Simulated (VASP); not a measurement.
# Cu (Fm-3m) in VASP: single point with PBE

Aim: the single point of Cu with PBE.

Program: VASP 6.6.1. These are calculated values, not measurements. Logs are shortened: lines on timing, memory, paths and dates and some standing lists are left out, and cuts for length are marked.

## (1) The cell of the first run

It takes space group Fm-3m (No. 225, cubic). The conventional cell has a = 3.629 Å, b = 3.629 Å, c = 3.629 Å, α = 90.00°, β = 90.00°, γ = 90.00°. Within 3.4 Å of Cu (site symmetry m-3m) lie 12 Cu at 2.57 Å.

## (2) Single point, PBE

INCAR

```
PREC = Accurate
ENCUT = 600
EDIFF = 1E-6
ISMEAR = 0
SIGMA = 0.1
LREAL = F
LASPH = T
NELM = 120
ALGO = Normal
ISIF = 2
LWAVE = F
LCHARG = F
GGA = PE
NBANDS = 12
GGA_COMPAT = F
```

KPOINTS

```
Automatic mesh
0
Gamma
  20 20 20
```

POSCAR

```
Cu
1.0
    0.0000000000      1.8144668028      1.8144668028
    1.8144668028      0.0000000000      1.8144668028
    1.8144668028      1.8144668028      0.0000000000
Cu
1
Direct
    0.0000000000      0.0000000000      0.0000000000
```

Potentials or basis: VASP PAW PBE potentials, release 64 (Cu).

On the command line:

```sh
> cat potpaw_PBE.64/Cu/POTCAR > POTCAR
> mpirun -np 1 vasp_std > vasp.out
```

OUTCAR:

```text
PREC = Accurate
   ENCUT = 600
   EDIFF = 1E-6
   ISMEAR = 0
   LREAL = F
   LASPH = T
   NELM = 120
   ISIF = 2
   GGA = PE

 ion  position               nearest neighbor table
   1  0.000  0.000  0.000-

  LATTYP: Found a face centered cubic cell.
 ALAT       =     3.6289336056

  Lattice vectors:

 A1 = (   0.0000000000,   1.8144668028,   1.8144668028)
 A2 = (   1.8144668028,   0.0000000000,   1.8144668028)
 A3 = (   1.8144668028,   1.8144668028,   0.0000000000)

Analysis of symmetry for initial positions (statically):
=====================================================================
 Subroutine PRICEL returns:
 Original cell was already a primitive cell.

 Routine SETGRP: Setting up the symmetry group for a
 face centered cubic supercell.

 Subroutine GETGRP returns: Found 48 space group operations
 (whereof 48 operations were pure point group operations)
 out of a pool of 48 trial point group operations.

The static configuration has the point symmetry O_h .

Analysis of symmetry for dynamics (positions and initial velocities):
=====================================================================
 Subroutine PRICEL returns:
 Original cell was already a primitive cell.

 Routine SETGRP: Setting up the symmetry group for a
 face centered cubic supercell.

 Subroutine GETGRP returns: Found 48 space group operations
 (whereof 48 operations were pure point group operations)
 out of a pool of 48 trial point group operations.

The dynamic configuration has the point symmetry O_h .

 Subroutine INISYM returns: Found 48 space group operations
 (whereof 48 operations are pure point group operations),
 and found     1 'primitive' translations

----------------------------------------------------------------------------------------

                                     Primitive cell

  volume of cell :      11.9475

  direct lattice vectors                    reciprocal lattice vectors
     0.000000000  1.814466803  1.814466803    -0.275563047  0.275563047  0.275563047
     1.814466803  0.000000000  1.814466803     0.275563047 -0.275563047  0.275563047
     1.814466803  1.814466803  0.000000000     0.275563047  0.275563047 -0.275563047

  length of vectors
     2.566043561  2.566043561  2.566043561     0.477289197  0.477289197  0.477289197

  position of ions in fractional coordinates (direct lattice)
     0.000000000  0.000000000  0.000000000

  ion indices of the primitive-cell ions
   primitive index   ion index
                 1           1

----------------------------------------------------------------------------------------

 KPOINTS: Automatic mesh

Automatic generation of k-mesh.
 Grid dimensions read from file:
 generate k-points for:   20   20   20

 Generating k-lattice:

  Cartesian coordinates                     Fractional coordinates (reciprocal lattice)
    -0.013778152  0.013778152  0.013778152     0.050000000  0.000000000  0.000000000
     0.013778152 -0.013778152  0.013778152     0.000000000  0.050000000  0.000000000
     0.013778152  0.013778152 -0.013778152     0.000000000  0.000000000  0.050000000

  Length of vectors
     0.023864460  0.023864460  0.023864460

  Shift w.r.t. Gamma in fractional coordinates (k-lattice)
     0.000000000  0.000000000  0.000000000

 Subroutine IBZKPT returns following result:
 ===========================================

 Found    256 irreducible k-points:

 Following reciprocal coordinates:
            Coordinates               Weight
  0.000000  0.000000  0.000000      1.000000
  0.050000  0.000000  0.000000      8.000000
  0.100000  0.000000  0.000000      8.000000
  0.150000  0.000000  0.000000      8.000000
  0.200000  0.000000  0.000000      8.000000
  0.250000  0.000000  0.000000      8.000000
[... 16 lines left out ...]
 -0.400000  0.050000  0.000000     24.000000
 -0.350000  0.050000  0.000000     24.000000
 [... further k-points ...]
   k-points           NKPTS =    256   k-points in BZ     NKDIM =    256   number of bands    NBANDS=     12
   number of dos      NEDOS =    301   number of ions     NIONS =      1
   total plane-waves  NPLWV =  13824
   dimension x,y,z NGX =    24 NGY =   24 NGZ =   24
   dimension x,y,z NGXF=    48 NGYF=   48 NGZF=   48
   ions per type =               1
   NGX,Y,Z   is equivalent  to a cutoff of  15.55, 15.55, 15.55 a.u.
   NGXF,Y,Z  is equivalent  to a cutoff of  31.10, 31.10, 31.10 a.u.
 SYSTEM =  unknown system
   PREC   = accura    normal or accurate (medium, high low for compatibility)
   ISTART =      0    job   : 0-new  1-cont  2-samecut
   ICHARG =      2    charge: 1-file 2-atom 10-const
   ISPIN  =      1    spin polarized calculation?
   LNONCOLLINEAR =      F non collinear calculations
   LSORBIT =      F    spin-orbit coupling
   LASPH  =      T    aspherical Exc in radial PAW
   ENCUT  =  600.0 eV  44.10 Ry    6.64 a.u.   5.13  5.13  5.13*2*pi/ulx,y,z
   NELM   =    120;   NELMIN=  2; NELMDL= -5     # of ELM steps
   EDIFF  = 0.1E-05   stopping-criterion for ELM
   LREAL  =      F    real-space projection
   EDIFFG = 0.1E-04   stopping-criterion for IOM
   NSW    =      0    number of steps for IOM
   IBRION =     -1    ionic relax: 0-MD 1-quasi-New 2-CG
   NFREE  =      0    steps in history (QN), initial steepest desc. (CG)
   ISIF   =      2    stress and relaxation
   ISYM   =      2    0-nonsym 1-usesym 2-fastsym
   POTIM  = 0.5000    time-step for ionic-motion
   TEBEG  =    0.0;   TEEND  =   0.0 temperature during run
   PSTRESS=    0.0 pullay stress
   NELECT =      11.0000    total number of electrons
   NUPDOWN=      -1.0000    fix difference up-down
   EMIN   =  10.00;   EMAX   =-10.00  energy-range for DOS
   EFERMI =   0.00;   METHOD = LEGACY
   ISMEAR =     0;   SIGMA  =   0.10  broadening in eV -4-tet -1-fermi 0-gaus
   EFERMI_NEDOS =   21; number of points for ismear=-14 and -15
   IALGO  =     38    algorithm
   IMIX   =      4    mixing-type and parameters
     AMIX     =   0.40;   BMIX     =  1.00
     AMIX_MAG =   1.60;   BMIX_MAG =  1.00
  volume/ion in A,a.u.               =      11.95        80.63
  Fermi-wavevector in a.u.,A,eV,Ry     =   1.592624  3.009624 34.510531  2.536453
  Thomas-Fermi vector in A             =   2.690981
   LORBIT       =      0    0 simple, 1 ext, 2 COOP (PROOUT), +10 PAW based schemes
   GGA     = PE    functional components
   LHFCALC =     F    Hartree Fock is set to
   AEXX    =    0.0000 exact exchange contribution
   IVDW    =     0    specifies the selected vdW correction
   LEPSILON=     F    determine dielectric tensor
   LRPA    =     F    only Hartree local field effects (RPA)
 non-spin polarized calculation
 Gauss-broadening in eV      SIGMA  =   0.10
  energy-cutoff  :      600.00
  volume of cell :       11.95
 maximum number of plane-waves:       415
 NGX is ok and might be reduce to    24

 number of electron      10.9999998 magnetization

 Free energy of the ion-electron system (eV)
  ---------------------------------------------------
  ext. energy  EPLUGINS =         0.00000000
  ---------------------------------------------------
  free energy    TOTEN  =        -3.72940303 eV

  energy without entropy =       -3.72807061  energy(sigma->0) =       -3.72873682

 E-fermi :   7.4168     XC(G=0): -12.6589

 val. band max:        7.3982447913   @ k =   0.5000   0.2500   0.1000
 cond. band min:       7.4640539282   @ k =   0.5000   0.3500   0.1500
 fundamental gap:      0.0658091369
 Fermi energy:         7.4167936313

 k-point     1 :       0.0000    0.0000    0.0000
  band No.  band energies     occupation
      1      -1.8203      2.00000
      2       4.4529      2.00000
      3       4.4529      2.00000
      4       4.4529      2.00000
      5       5.2604      2.00000
      6       5.2604      2.00000
      7      29.9446      0.00000
      8      32.4999      0.00000
      9      32.4999      0.00000
     10      32.4999      0.00000
     11      34.9831      0.00000
     12      34.9831      0.00000

 k-point     2 :       0.0500    0.0000    0.0000
  band No.  band energies     occupation
      1      -1.7299      2.00000
      2       4.4338      2.00000
      3       4.4701      2.00000
      4       4.4701      2.00000
      5       5.2535      2.00000
      6       5.2535      2.00000
      7      29.4381      0.00000
      8      31.2875      0.00000
      9      32.1945      0.00000
     10      32.1945      0.00000
     11      35.4183      0.00000
     12      35.4183      0.00000

 k-point     3 :       0.1000    0.0000    0.0000
  band No.  band energies     occupation
      1      -1.4609      2.00000
      2       4.3809      2.00000
      3       4.5160      2.00000
      4       4.5160      2.00000
      5       5.2381      2.00000
      6       5.2381      2.00000
      7      27.3937      0.00000
      8      30.6628      0.00000
      9      31.6034      0.00000
     10      31.6034      0.00000
     11      36.3693      0.00000
     12      36.3693      0.00000
[... 286 lines left out ...]
 k-point    23 :      -0.4000    0.0500    0.0000
  band No.  band energies     occupation
      1       2.3192      2.00000
      2       4.4294      2.00000
      3       4.4748      2.00000
      4       5.1731      2.00000
      5       5.6972      2.00000
      6       6.1642      2.00000
      7      12.8150      0.00000
      8      27.1705      0.00000
      9      29.0958      0.00000
     10      29.7060      0.00000
     11      32.6574      0.00000
     12      34.0276      0.00000

 k-point    24 :      -0.3500    0.0500    0.0000
  band No.  band energies     occupation
      1       1.9700      2.00000
      2       4.4790      2.00000
      3       4.5180      2.00000
      4       4.6539      2.00000
      5       5.5706      2.00000
      6       5.8495      2.00000
      7      14.6567      0.00000
      8      27.1041      0.00000
      9      29.5006      0.00000
     10      30.4143      0.00000
     11      32.7440      0.00000
     12      34.4662      0.00000

 [... further k-points ...]

------------------------ aborting loop because EDIFF is reached ----------------------------------------

  FORCE on cell =-STRESS in cart. coord.  units (eV):
  Direction    XX          YY          ZZ          XY          YZ          ZX
  --------------------------------------------------------------------------------------
  -------------------------------------------------------------------------------------
  Total        0.0548126      0.0548126      0.0548126     -0.0000000     -0.0000000      0.0000000
  in kB        7.3504461      7.3504461      7.3504461     -0.0000000     -0.0000000      0.0000000
  external PRESSURE =       7.3504461 kB  Pullay stress =       0.0000000 kB

 VOLUME and BASIS-vectors are now :
 -----------------------------------------------------------------------------
  energy-cutoff  :      600.00
  volume of cell :       11.95
      direct lattice vectors                 reciprocal lattice vectors
     0.000000000  1.814466803  1.814466803    -0.275563047  0.275563047  0.275563047
     1.814466803  0.000000000  1.814466803     0.275563047 -0.275563047  0.275563047
     1.814466803  1.814466803  0.000000000     0.275563047  0.275563047 -0.275563047

 POSITION                                       TOTAL-FORCE (eV/Angst)
 -----------------------------------------------------------------------------------
      0.00000      0.00000      0.00000         0.000000      0.000000      0.000000
 -----------------------------------------------------------------------------------
    total drift:                               -0.000000      0.000000      0.000000

  FREE ENERGIE OF THE ION-ELECTRON SYSTEM (eV)
  ---------------------------------------------------
  free  energy   TOTEN  =        -3.7294030326 eV

  energy  without entropy=       -3.7280706139  energy(sigma->0) =       -3.72873682
```

Wall time 30 s (1 thread of Intel Xeon 8481C, shared host); peak memory 0.17 GiB.

What came out:

- Free energy: -3.7294 eV
- Pressure: 0.7 GPa
- Band gap on the k mesh: zero (an odd number of electrons rules out a gap without spin polarisation)

The gap in the log of VASP goes by the Fermi energy; the results here count the filled bands.